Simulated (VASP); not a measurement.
# InAs in VASP: further runs, part 2 of 2

VASP 6.6.1. The steps go on from the part before.

## Step 4: Single point, PBE+D3(BJ) (layers slid over each other)

INCAR

```
PREC     = Accurate       # precision mode
ENCUT    = 400            # plane-wave cutoff, eV
EDIFF    = 1E-6           # SCF threshold, eV
ISMEAR   = 0              # smearing method
SIGMA    = 0.05           # smearing width, eV
LREAL    = False          # projectors in reciprocal space
LASPH    = True           # aspherical terms in the spheres
NELM     = 120            # most SCF steps
ALGO     = Normal         # electronic algorithm
ISIF     = 2              # what is computed and relaxed
LWAVE    = False          # write WAVECAR
LCHARG   = False          # write CHGCAR
LDIPOL   = True         
IDIPOL   = 3            
DIPOL    = 0.5 0.5 0.382
GGA      = PE             # functional
IVDW     = 12             # dispersion correction
NBANDS   = 26             # bands
GGA_COMPAT= False        
NELMDL   = -8
```

KPOINTS

```
regular mesh
0
Gamma
  6 6 1
```

POSCAR

```
InAs
1.0
    4.3353547912      0.0000000000      0.0000000000
   -2.1676773956      3.7545273836      0.0000000000
    0.0000000000      0.0000000000     18.8390652132
In As
2 2
Direct
    0.3333333333      0.6666666667      0.2744049425
    0.7777777778      0.5555555556      0.5249233495
    0.6666666667      0.3333333333      0.2388653550
    0.4444444444      0.8888888889      0.4893837620
```

Potentials or basis: VASP PAW PBE potentials, release 64 (In_d, As).

Started as:

```sh
$ cat potpaw_PBE.64/In_d/POTCAR potpaw_PBE.64/As/POTCAR > POTCAR
$ mpirun -np 1 vasp_std > vasp.out
```

OUTCAR:

```text
PREC = Accurate
   ENCUT = 400
   EDIFF = 1E-6
   ISMEAR = 0
   LREAL = False
   LASPH = True
   NELM = 120
   ISIF = 2
   GGA = PE
   IVDW = 12
   NELMDL = -8
 IVDW          = 12

 ion  position               nearest neighbor table
   1  0.333  0.667  0.274-   3 2.59   3 2.59   3 2.59
   2  0.778  0.556  0.525-   4 2.59   4 2.59   4 2.59
   3  0.667  0.333  0.239-   1 2.59   1 2.59   1 2.59
   4  0.444  0.889  0.489-   2 2.59   2 2.59   2 2.59

  LATTYP: Found a hexagonal cell.
 ALAT       =     4.3353547912
 C/A-ratio  =     4.3454494777

  Lattice vectors:

 A1 = (   4.3353547912,   0.0000000000,   0.0000000000)
 A2 = (  -2.1676773956,   3.7545273836,   0.0000000000)
 A3 = (   0.0000000000,   0.0000000000,  18.8390652132)

Analysis of symmetry for initial positions (statically):
=====================================================================
 Subroutine PRICEL returns:
 Original cell was already a primitive cell.

 Routine SETGRP: Setting up the symmetry group for a
 hexagonal supercell.

 Subroutine GETGRP returns: Found  2 space group operations
 (whereof  2 operations were pure point group operations)
 out of a pool of 24 trial point group operations.

The static configuration has the point symmetry C_1h.

Analysis of symmetry for dynamics (positions and initial velocities):
=====================================================================
 Subroutine PRICEL returns:
 Original cell was already a primitive cell.

 Routine SETGRP: Setting up the symmetry group for a
 hexagonal supercell.

 Subroutine GETGRP returns: Found  2 space group operations
 (whereof  2 operations were pure point group operations)
 out of a pool of 24 trial point group operations.

The dynamic configuration has the point symmetry C_1h.

 Subroutine INISYM returns: Found  2 space group operations
 (whereof  2 operations are pure point group operations),
 and found     1 'primitive' translations

----------------------------------------------------------------------------------------

                                     Primitive cell

[... 109 lines left out ...]
   AEXX    =    0.0000 exact exchange contribution
   IVDW    =    12    specifies the selected vdW correction
   LEPSILON=     F    determine dielectric tensor
   LRPA    =     F    only Hartree local field effects (RPA)
 non-spin polarized calculation
 Gauss-broadening in eV      SIGMA  =   0.05
  energy-cutoff  :      400.00
  volume of cell :      306.65
 maximum number of plane-waves:      5613
   NGX = 15   NGY = 15   NGZ = 61

 number of electron      35.9999998 magnetization

 dipolmoment           0.000000      0.000000     -0.164756 electrons x Angstroem

 Free energy of the ion-electron system (eV)
  ---------------------------------------------------
  ext. energy  EPLUGINS =         0.00000000
  ---------------------------------------------------
  free energy    TOTEN  =       -13.85854164 eV

  energy without entropy =      -13.85698784  energy(sigma->0) =      -13.85776474

 E-fermi :  -1.2876     XC(G=0):  -4.2015

 val. band max:       -1.3275729790   @ k =   0.0000   0.0000   0.0000
 cond. band min:      -1.2660015522   @ k =   0.0000   0.0000   0.0000
 fundamental gap:      0.0615714269
 Fermi energy:        -1.2875966493

 k-point     1 :       0.0000    0.0000    0.0000
  band No.  band energies     occupation
      1     -16.2547      2.00000
      2     -16.1412      2.00000
      3     -16.1407      2.00000
      4     -16.0561      2.00000
      5     -16.0544      2.00000
      6     -15.4119      2.00000
[... 366 lines left out ...]
     25       4.4295      0.00000
     26       4.8395      0.00000

------------------------ aborting loop because EDIFF is reached ----------------------------------------

 vacuum level on the upper side and lower side of the slab       (xc-potential included)        -0.899         0.875

 Edisp (eV)   -0.69734

 E8    (eV) :    -0.3307

  FORCE on cell =-STRESS in cart. coord.  units (eV):
  Direction    XX          YY          ZZ          XY          YZ          ZX
  --------------------------------------------------------------------------------------
  -------------------------------------------------------------------------------------
  Total       0.01451     0.08457    -0.76366     0.00000    -0.12844     0.00000
  in kB       0.07580     0.44187    -3.98998     0.00000    -0.67106     0.00000
  external pressure =       -1.16 kB  Pullay stress =        0.00 kB

 VOLUME and BASIS-vectors are now :
 -----------------------------------------------------------------------------
  energy-cutoff  :      400.00
  volume of cell :      306.65
      direct lattice vectors                 reciprocal lattice vectors
     4.335354791  0.000000000  0.000000000     0.230661629  0.133172554  0.000000000
    -2.167677396  3.754527384  0.000000000     0.000000000  0.266345108  0.000000000
     0.000000000  0.000000000 18.839065213     0.000000000  0.000000000  0.053081190

 POSITION                                       TOTAL-FORCE (eV/Angst)
 -----------------------------------------------------------------------------------
     -0.00000      2.50302      5.16953        -0.000000      0.015324      0.196092
      2.16768      2.08585      9.88907         0.000000      0.005444     -0.072998
      2.16768      1.25151      4.50000         0.000000      0.014933     -0.026351
     -0.00000      3.33736      9.21953         0.000000     -0.035702     -0.096743
 -----------------------------------------------------------------------------------
    total drift:                               -0.000001      0.000083     -0.002019

  FREE ENERGIE OF THE ION-ELECTRON SYSTEM (eV)
  ---------------------------------------------------
  free  energy   TOTEN  =       -14.5558801265 eV

  energy  without entropy=      -14.5543263260  energy(sigma->0) =      -14.55510323

 vacuum level on the upper side and lower side of the slab         2.252         4.095
```

stdout:

```text
POSCAR found type information on POSCAR InAs
 POSCAR found :  2 types and       4 ions
 scaLAPACK will be used
 LDA part: xc-table for (Slater+PW92), standard interpolation
 POSCAR, INCAR and KPOINTS ok, starting setup
 FFT: planning ... GRIDC
 FFT: planning ... GRID_SOFT
 FFT: planning ... GRID
 WAVECAR not read
 entering main loop
```

It took 2 min on 1 thread of Intel Xeon 8481C, shared host; peak memory 0.33 GiB.

Results:

* Free energy: -14.5559 eV
* Largest force: 0.197 eV/Å
* Band gap on the k mesh: 0.06 eV
* Dispersion energy per atom: -0.174 eV

Forces on the atoms (eV/Å):
```
In   0.000  0.015  0.196
In   0.000  0.005 -0.073
As   0.000  0.015 -0.026
As   0.000 -0.036 -0.097
```

Caveat: the cell differs from its parent crystal (layers slid over each other); semilocal functionals underestimate gaps, and a narrow one can read as zero; spin-orbit coupling is left out, which moves the levels of the heavy elements.

## Step 5: Overview

| cell | gap on the mesh (eV) | largest force (eV/Å) |
| --- | --- | --- |
| as given, atomic positions A | 0.12 | 0.13 |
| as given, atomic positions B | 0.11 | 0.13 |
| as given, atomic positions C | 0.06 | 0.20 |

Alike in all rows: task single point; level PBE+D3(BJ); potentials or basis VASP PAW PBE potentials, release 64 (In_d, As); no spin polarisation; k mesh 6 × 6 × 1; cutoff (eV) 400; smearing gaussian 0.05 eV.

Caveats: semilocal functionals underestimate gaps, and a narrow one can read as zero; spin-orbit coupling is left out, which moves the levels of the heavy elements.

Total energies depend on the potentials used, so only differences within one code and one set of settings carry meaning.
